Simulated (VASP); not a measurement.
# MgZnInC6N6 (F-43m) in VASP: single point with PBE

Aim: the single point of MgZnInC6N6 with PBE.

All numbers are computed with VASP 6.6.1; they aren't measurements. Logs are shortened: lines on timing, memory, paths and dates and some standing lists are left out, and cuts for length are marked.

### 1 The cell of the first run

Symmetry: F-43m, No. 216, cubic system. The conventional cell has a = 11.193 Å, b = 11.193 Å, c = 11.193 Å, α = 90.00°, β = 90.00°, γ = 90.00°. Within 5.2 Å of Mg (site symmetry -43m) lie 12 C at 4.00 Å and 12 N at 4.00 Å and 4 Zn at 4.85 Å and 4 In at 4.85 Å. Zn (site symmetry -43m) has 6 C at 2.21 Å within 2.9 Å. In (site symmetry -43m) has 6 N at 2.21 Å within 2.9 Å. C (site symmetry 2mm) has 1 N at 1.17 Å within 1.6 Å. N (site symmetry 2mm) has 1 C at 1.17 Å within 1.6 Å.

### 2 Single point, PBE, collinear spin, ferromagnetic start

Contents of INCAR:

```
PREC     = Accurate       # precision mode
ENCUT    = 520            # plane-wave cutoff, eV
EDIFF    = 1E-7           # SCF threshold, eV
ISMEAR   = 0              # smearing method
SIGMA    = 0.1            # smearing width, eV
LREAL    = Auto         
LASPH    = T              # aspherical terms in the spheres
NELM     = 150            # most SCF steps
ALGO     = Normal         # electronic algorithm
ISIF     = 2              # what is computed and relaxed
LWAVE    = F              # write WAVECAR
LCHARG   = T              # write CHGCAR
ISPIN    = 2              # spin polarisation
MAGMOM   = 0 0 0 1 1 1 1 1 1 1 1 1 1 1 1 # initial moments
LORBIT   = 11             # projections on sites
GGA      = PE             # functional
LELF     = T              # ELF
LVHAR    = T            
NBANDS   = 58             # bands
```

Contents of KPOINTS:

```
regular mesh
0
Gamma
  4 4 4
```

Contents of POSCAR:

```
MgZnInC6N6
1.0
    0.0000000000      5.5963323197      5.5963323197
    5.5963323197      0.0000000000      5.5963323197
    5.5963323197      5.5963323197      0.0000000000
Mg Zn In C N
1 1 1 6 6
Direct
    0.7500000000      0.7500000000      0.7500000000
    0.0000000000      0.0000000000      0.0000000000
    0.5000000000      0.5000000000      0.5000000000
    0.8021221802      0.1978778198      0.1978778198
    0.1978778198      0.1978778198      0.8021221802
    0.8021221802      0.1978778198      0.8021221802
    0.1978778198      0.8021221802      0.8021221802
    0.8021221802      0.8021221802      0.1978778198
    0.1978778198      0.8021221802      0.1978778198
    0.6976405073      0.3023594927      0.3023594927
    0.3023594927      0.3023594927      0.6976405073
    0.6976405073      0.3023594927      0.6976405073
    0.3023594927      0.6976405073      0.6976405073
    0.6976405073      0.6976405073      0.3023594927
    0.3023594927      0.6976405073      0.3023594927
```

Potentials or basis: VASP PAW PBE potentials, release 64 (Mg, Zn, In_d, C, N).

The run is started by

```bash
$ cat potpaw_PBE.64/Mg/POTCAR potpaw_PBE.64/Zn/POTCAR potpaw_PBE.64/In_d/POTCAR potpaw_PBE.64/C/POTCAR potpaw_PBE.64/N/POTCAR > POTCAR
$ mpirun -np 1 vasp_std > vasp.out
```

OUTCAR:

```text
PREC = Accurate
   ENCUT = 520
   EDIFF = 1E-7
   ISMEAR = 0
   LREAL = Auto
   LASPH = T
   NELM = 150
   ISIF = 2
   ISPIN = 2
   LORBIT = 11
   GGA = PE

 ion  position               nearest neighbor table
   1  0.750  0.750  0.750-
   2  0.000  0.000  0.000-   4 2.21   5 2.21   6 2.21   7 2.21   8 2.21   9 2.21
   3  0.500  0.500  0.500-  10 2.21  11 2.21  12 2.21  13 2.21  14 2.21  15 2.21
   4  0.802  0.198  0.198-  10 1.17   2 2.21
   5  0.198  0.198  0.802-  11 1.17   2 2.21
   6  0.802  0.198  0.802-  12 1.17   2 2.21
   7  0.198  0.802  0.802-  13 1.17   2 2.21
   8  0.802  0.802  0.198-  14 1.17   2 2.21
   9  0.198  0.802  0.198-  15 1.17   2 2.21
  10  0.698  0.302  0.302-   4 1.17   3 2.21
  11  0.302  0.302  0.698-   5 1.17   3 2.21
  12  0.698  0.302  0.698-   6 1.17   3 2.21
  13  0.302  0.698  0.698-   7 1.17   3 2.21
  14  0.698  0.698  0.302-   8 1.17   3 2.21
  15  0.302  0.698  0.302-   9 1.17   3 2.21

  LATTYP: Found a face centered cubic cell.
 ALAT       =    11.1926646394

  Lattice vectors:

 A1 = (   0.0000000000,   5.5963323197,   5.5963323197)
 A2 = (   5.5963323197,   0.0000000000,   5.5963323197)
 A3 = (   5.5963323197,   5.5963323197,   0.0000000000)

Analysis of symmetry for initial positions (statically):
=====================================================================
 Subroutine PRICEL returns:
 Original cell was already a primitive cell.

 Routine SETGRP: Setting up the symmetry group for a
 face centered cubic supercell.

 Subroutine GETGRP returns: Found 24 space group operations
 (whereof 24 operations were pure point group operations)
 out of a pool of 48 trial point group operations.

The static configuration has the point symmetry T_d .

Analysis of symmetry for dynamics (positions and initial velocities):
=====================================================================
 Subroutine PRICEL returns:
 Original cell was already a primitive cell.

 Routine SETGRP: Setting up the symmetry group for a
 face centered cubic supercell.

 Subroutine GETGRP returns: Found 24 space group operations
[... 189 lines left out ...]
      2     -18.4850      1.00000
      3     -18.4849      1.00000
      4     -18.4589      1.00000
      5     -18.4589      1.00000
      6     -18.4589      1.00000
[... 429 lines left out ...]
     51       3.6475      0.00000
     52       3.8558      0.00000
 Fermi energy:        -1.4656596759

 spin component 2

 k-point     1 :       0.0000    0.0000    0.0000
  band No.  band energies     occupation
      1     -18.6171      1.00000
      2     -18.4748      1.00000
      3     -18.4748      1.00000
      4     -18.4487      1.00000
      5     -18.4487      1.00000
      6     -18.4487      1.00000
[... 429 lines left out ...]
     51       3.7419      0.00000
     52       3.8709      0.00000
 [bands above 52 left out]

------------------------ aborting loop because EDIFF is reached ----------------------------------------

  FORCE on cell =-STRESS in cart. coord.  units (eV):
  Direction    XX          YY          ZZ          XY          YZ          ZX
  --------------------------------------------------------------------------------------
  -------------------------------------------------------------------------------------
  Total        1.4024859      1.4024859      1.4024859     -0.0000000      0.0000000     -0.0000000
  in kB        6.4101561      6.4101561      6.4101561     -0.0000000      0.0000000     -0.0000000
  external PRESSURE =       6.4101561 kB  Pullay stress =       0.0000000 kB

 VOLUME and BASIS-vectors are now :
 -----------------------------------------------------------------------------
  energy-cutoff  :      520.00
  volume of cell :      350.54
      direct lattice vectors                 reciprocal lattice vectors
     0.000000000  5.596332320  5.596332320    -0.089344230  0.089344230  0.089344230
     5.596332320  0.000000000  5.596332320     0.089344230 -0.089344230  0.089344230
     5.596332320  5.596332320  0.000000000     0.089344230  0.089344230 -0.089344230

 POSITION                                       TOTAL-FORCE (eV/Angst)
 -----------------------------------------------------------------------------------
      8.39450      8.39450      8.39450        -0.000000     -0.000000     -0.000000
      0.00000      0.00000      0.00000         0.000000     -0.000000     -0.000000
      5.59633      5.59633      5.59633         0.000000     -0.000000     -0.000000
      2.21478      5.59633      5.59633        -0.381012     -0.000000     -0.000000
      5.59633      5.59633      2.21478        -0.000000     -0.000000     -0.381012
      5.59633      8.97788      5.59633        -0.000000      0.381012     -0.000000
      8.97788      5.59633      5.59633         0.381012     -0.000000     -0.000000
      5.59633      5.59633      8.97788        -0.000000     -0.000000      0.381012
      5.59633      2.21478      5.59633        -0.000000     -0.381012     -0.000000
      3.38421      5.59633      5.59633         0.382007     -0.000000     -0.000000
      5.59633      5.59633      3.38421         0.000000     -0.000000      0.382007
      5.59633      7.80846      5.59633         0.000000     -0.382007     -0.000000
      7.80846      5.59633      5.59633        -0.382007     -0.000000     -0.000000
      5.59633      5.59633      7.80846         0.000000     -0.000000     -0.382007
      5.59633      3.38421      5.59633         0.000000      0.382007     -0.000000
 -----------------------------------------------------------------------------------
    total drift:                                0.000000      0.000000      0.000000

  FREE ENERGIE OF THE ION-ELECTRON SYSTEM (eV)
  ---------------------------------------------------
  free  energy   TOTEN  =      -102.5096324067 eV

  energy  without entropy=     -102.5096323631  energy(sigma->0) =     -102.50963238

 total charge

# of ion       s       p       d       tot
------------------------------------------
    1        0.243   0.004   0.001   0.248
    2        0.402   0.472   9.847  10.721
    3        0.576   0.650  10.063  11.289
    4        0.980   1.574   0.000   2.554
    5        0.980   1.574   0.000   2.554
    6        0.980   1.574   0.000   2.554
    7        0.980   1.574   0.000   2.554
    8        0.980   1.574   0.000   2.554
    9        0.980   1.574   0.000   2.554
   10        1.305   2.605   0.000   3.910
   11        1.305   2.605   0.000   3.910
   12        1.305   2.605   0.000   3.910
   13        1.305   2.605   0.000   3.910
   14        1.305   2.605   0.000   3.910
   15        1.305   2.605   0.000   3.910
--------------------------------------------------
tot         14.931  26.197  19.910  61.038

 magnetization (x)

# of ion       s       p       d       tot
------------------------------------------
    1        0.235   0.001   0.000   0.236
    2        0.001   0.001  -0.000   0.002
    3        0.000   0.000   0.000   0.001
    4        0.001   0.001   0.000   0.002
    5        0.001   0.001   0.000   0.002
    6        0.001   0.001   0.000   0.002
    7        0.001   0.001   0.000   0.002
    8        0.001   0.001   0.000   0.002
    9        0.001   0.001   0.000   0.002
   10        0.000   0.006   0.000   0.007
   11        0.000   0.006   0.000   0.007
   12        0.000   0.006   0.000   0.007
   13        0.000   0.006   0.000   0.007
   14        0.000   0.006   0.000   0.007
   15        0.000   0.006   0.000   0.007
--------------------------------------------------
tot          0.242   0.047  -0.000   0.289
```

OSZICAR:

```text
N       E                     dE             d eps       ncg     rms          rms(c)
DAV:   1     0.673761344148E+03    0.67376E+03   -0.34744E+04  1856   0.127E+03
DAV:   2     0.653502388707E+01   -0.66723E+03   -0.61126E+03  2152   0.321E+02
[... 12 lines left out ...]
DAV:  15    -0.102509608291E+03   -0.21267E-04   -0.10442E-04  2404   0.471E-02    0.213E-02
DAV:  16    -0.102509621574E+03   -0.13283E-04   -0.11309E-05  2128   0.194E-02    0.106E-02
DAV:  17    -0.102509632025E+03   -0.10450E-04   -0.11847E-05  1996   0.197E-02    0.745E-03
DAV:  18    -0.102509632268E+03   -0.24328E-06   -0.12500E-06  2090   0.640E-03    0.437E-03
DAV:  19    -0.102509632456E+03   -0.18841E-06   -0.34172E-07  1758   0.409E-03    0.144E-03
DAV:  20    -0.102509632407E+03    0.49760E-07   -0.22304E-07  1666   0.292E-03
   1 F= -.10250963E+03 E0= -.10250963E+03  d E =-.435678E-07  mag=     1.0001
```

It took 15 min on 1 thread of Intel Xeon 8481C, shared host; peak memory 0.79 GiB.

What came out:

| Quantity | Value |
| --- | --- |
| Free energy | -102.5096 eV |
| Pressure | 0.6 GPa |
| Largest force | 0.382 eV/Å |
| Band gap on the k mesh | 0.67 eV (least direct gap 0.68 eV) |
| Net moment | 1.00 μB per cell |
| Site moments | Mg +0.24; Zn +0.00; In +0.00; C +0.00; N +0.01 μB |
| Valence electrons inside the program's atomic spheres | Mg 0.25; Zn 10.72; In 11.29; C 2.55; N 3.91 |

Forces in eV/Å, atoms in the order of the input:
```
Mg   0.000  0.000  0.000
Zn   0.000  0.000  0.000
In   0.000  0.000  0.000
C   -0.381  0.000  0.000
C    0.000  0.000 -0.381
C    0.000  0.381  0.000
C    0.381  0.000  0.000
C    0.000  0.000  0.381
C    0.000 -0.381  0.000
N    0.382  0.000  0.000
N    0.000  0.000  0.382
N    0.000 -0.382  0.000
N   -0.382  0.000  0.000
N    0.000  0.000 -0.382
N    0.000  0.382  0.000
```

Caveat: spin-orbit coupling is left out, which moves the levels of the heavy elements. A k mesh can miss the band edges.
